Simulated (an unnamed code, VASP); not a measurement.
## One calculation of C, two programs

```xyz
4
Lattice="3.7791 0.0000 0.0000 0.0000 3.7791 0.0000 0.0000 0.0000 1.5659" Properties=species:S:1:pos:R:3 pbc="T T T"
C     0.7824    1.8896    0.0000
C     2.9967    1.8896    0.0000
C     1.8896    0.7824    0.0000
C     1.8896    2.9967    0.0000
```

Alike in both runs: task relaxation of cell and atoms; functional PBE; k mesh 4 × 4 × 10; occupations gaussian, width 0.1 eV; no spin polarisation.

|  | VASP | unnamed code |
| --- | --- | --- |
| version | VASP 6.6.1 | unnamed code |
| potentials or method | VASP PAW PBE potentials, release 64 (C_h), cutoff 910 eV | scalar-relativistic, plane waves, PAW |
| valence electrons in the cell | 16 | 16 |

VASP gave:

- relaxed volume (Å³/atom): 7.36
- relaxed cell length with the largest relative difference (Å): 2.485

Problem. Estimate the unnamed code's values.

Solution. Relaxed volume (Å³/atom): 12.41; relaxed cell length with the largest relative difference (Å): 3.445.

One of these differences is far larger than is usual between the two programs; its cause wasn't traced.

The k mesh is coarse, so the values compare programs but aren't converged. Noted on VASP's run: the cutoff is short for stress, so the pressure is rough; the volume moved by over 15 %.

Run times:

- unnamed code: 47 s of wall time on 1 thread of an Arm Neoverse V1, started by `dft run input.yaml --threads 1 --pin off --max-ram 2048MiB --backend cpu --events-out ev --progress --plain --runs-dir out`.

Each run was timed once on a host shared with other jobs, which can slow it. The unnamed code's time covers its whole relaxation, of 47 steps. The unnamed code was a development build. These times show the scale of the cost.
